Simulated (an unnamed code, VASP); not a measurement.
One calculation of ScAsS, two programs

```
Sc As S
1.0
     3.69353    0.00000    0.00000
    -0.03778    4.07479    0.00000
    -1.15899   -0.07753    8.58308
Sc As S
2 2 2
Direct
  0.16946 0.39712 0.02086
  0.32549 0.61002 0.46865
  0.64823 0.88682 0.99812
  0.88009 0.11970 0.53329
  0.23182 0.38106 0.73854
  0.74491 0.60527 0.24053
```

Change from the starting cell: the structure that the rattled cell fell into.

Alike in both runs: task single point; functional PBE; k mesh 6 × 4 × 2; occupations gaussian, width 0.1 eV; no spin polarisation.

|  | VASP | unnamed code |
| --- | --- | --- |
| version | VASP 6.6.1 | unnamed code |
| potentials or method | VASP PAW PBE potentials, release 64 (Sc_sv, As, S), cutoff 520 eV | scalar-relativistic, plane waves, PAW |
| valence electrons in the cell | 44 | 64 |

VASP gave:

```
gap on the k mesh at the Fermi level (eV)                     : 0.18
least direct gap on the mesh (eV)                             : 0.26
pressure (GPa)                                                : 0.4
traceless stress, the component that is largest in VASP (GPa) : -0.78
rms of the force components (eV/Å)                            : 0.086
```

Task: What did the unnamed code give for the same quantities?

Result: gap on the k mesh at the Fermi level (eV): 0.18; least direct gap on the mesh (eV): 0.26; pressure (GPa): 0.2; traceless stress, the component that is largest in VASP (GPa): -0.76; rms of the force components (eV/Å): 0.083.

Atom by atom the forces differ by 0.007 eV/Å (rms over components). With one functional, cell and mesh, what is left measures potentials, basis and numerics. VASP's potentials hold 44 valence electrons a cell and the unnamed code's 64, so a difference there can come from the potentials and not from the codes.

Run times:

- unnamed code: 20 s of wall time on 1 thread of an Intel Xeon at 2.5 GHz (Skylake/Cascade Lake), started by `dft run input.yaml --threads 1 --pin off --max-ram 2560MiB --backend cpu --events-out ev --progress --plain --runs-dir out`.

Each time is that of a single run on a host shared with other jobs, which can slow it. A time includes anything else that the run computed. The unnamed code was a development build.
